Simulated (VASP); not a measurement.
A run of VASP 6.6.1:

File INCAR:

```
SYSTEM = MoS2
ALGO = Normal ; DIPOL = 0.5 0.5 0.285
EDIFF = 1E-6 ; ENCUT = 400
GGA = PS ; GGA_COMPAT = .False.
IDIPOL = 3 ; ISIF = 2
ISMEAR = 0 ; IVDW = 12
LASPH = .True. ; LCHARG = .False.
LDIPOL = .True. ; LREAL = .False.
LWAVE = .False. ; NBANDS = 20
NELM = 120 ; NELMDL = -8
PREC = Accurate ; SIGMA = 0.03
```

Contents of KPOINTS:

```
k-points
0
Gamma
  12 12 1
  0 0 0
```

The input POSCAR:

```
MoS2
1.0
    3.1167674399      0.0000000000      0.0000000000
   -1.5583837200      2.6991997807      0.0000000000
    0.0000000000      0.0000000000     30.0399999981
S Mo
2 1
Direct
    0.6666666667      0.3333333333      0.2328852623
    0.6666666667      0.3333333333      0.3370215286
    0.3333333333      0.6666666667      0.2849533955
```

Potentials or basis: VASP PAW PBE potentials, release 64 (S, Mo_sv).

Launch:

```sh
$ cat potpaw_PBE.64/S/POTCAR potpaw_PBE.64/Mo_sv/POTCAR > POTCAR
$ mpirun -np 1 vasp_std > vasp.out
```

Hardware: 1 thread of Intel Xeon 8259CL, on a shared host.

How long does it take, and how much memory?

It took 3 min on 1 thread of Intel Xeon 8259CL, on a shared host, peak memory 0.3 GiB. Counts: scf iterations 26, k points 19.
